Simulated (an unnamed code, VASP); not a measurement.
## One calculation of Cs, two programs

File INCAR:

```
SYSTEM = Cs
ALGO = Normal
EDIFF = 1E-6
ENCUT = 520
GGA = CA
ISIF = 2
ISMEAR = -1
LASPH = .True.
LCHARG = .True.
LELF = .True.
LREAL = .False.
LVHAR = .True.
LWAVE = .False.
NBANDS = 10
NELM = 60
PREC = Accurate
SIGMA = 0.1
```

KPOINTS

```
k-points
0
Gamma
  8 8 8
  0 0 0
```

File POSCAR:

```
Cs
1.0
   -2.8840810378      2.8840810378      2.8840810378
    2.8840810378     -2.8840810378      2.8840810378
    2.8840810378      2.8840810378     -2.8840810378
Cs
1
Direct
    0.0000000000      0.0000000000      0.0000000000
```

Input for the unnamed code:

```yaml
crystal:
  lattice:
    - [-2.8840810378, 2.8840810378, 2.8840810378]
    - [2.8840810378, -2.8840810378, 2.8840810378]
    - [2.8840810378, 2.8840810378, -2.8840810378]
  atoms:
    - { symbol: Cs, position: [0.0, 0.0, 0.0] }
hamiltonian:
  xc: lda
  pseudopotentials:
    kind: paw
    paw:
      Cs: "pseudopotentials/Cs.paw"
basis:
  ecutwfc: 500
  fft_grid_basis: typed
kpoints:
  mp_grid: { grid: [8, 8, 8], shift: [0, 0, 0] }
magnetization:
  spin_polarized: false
scf:
  occupations: { method: fermi_dirac, width: 0.1 }
  lower_state_search: "off"
output:
  stress: true
```

Alike in both runs: task single point; functional LDA; k mesh 8 × 8 × 8; occupations fermi-dirac, width 0.1 eV; no spin polarisation.

|  | VASP | unnamed code |
| --- | --- | --- |
| version | VASP 6.6.1 | unnamed code |
| potentials or method | VASP PAW LDA potentials, release 64 (Cs_sv), cutoff 520 eV | plane waves (500 eV) with PAW, scalar-relativistic |
| valence electrons in the cell | 9 | 9 |

|  | VASP | unnamed code | unnamed code less VASP |
| --- | --- | --- | --- |
| pressure (GPa) | 0.0 | 0.0 | +0.01 |

LDA's correlation is that of Perdew and Zunger in VASP and of Perdew and Wang (1992) in the unnamed code.

Neither program's run includes spin-orbit coupling.

Run times:

|  | unnamed code | VASP |
| --- | --- | --- |
| wall time | 0.83 s | not given |
| run on | 2 threads | 1 core |
| processor | Arm Neoverse V2 | Intel Xeon 6975P-C |
| launch command | `dft run input.yaml --threads 2 --pin off --max-ram 5120MiB --backend cpu --events-out ev --progress --plain --runs-dir out` | `mpirun -np 1 vasp_std > vasp.out` |

Each time is that of a single run on a shared host, so it is rough. A run may also have computed things that aren't shown. The unnamed code was a development build. These times show the scale of the cost.
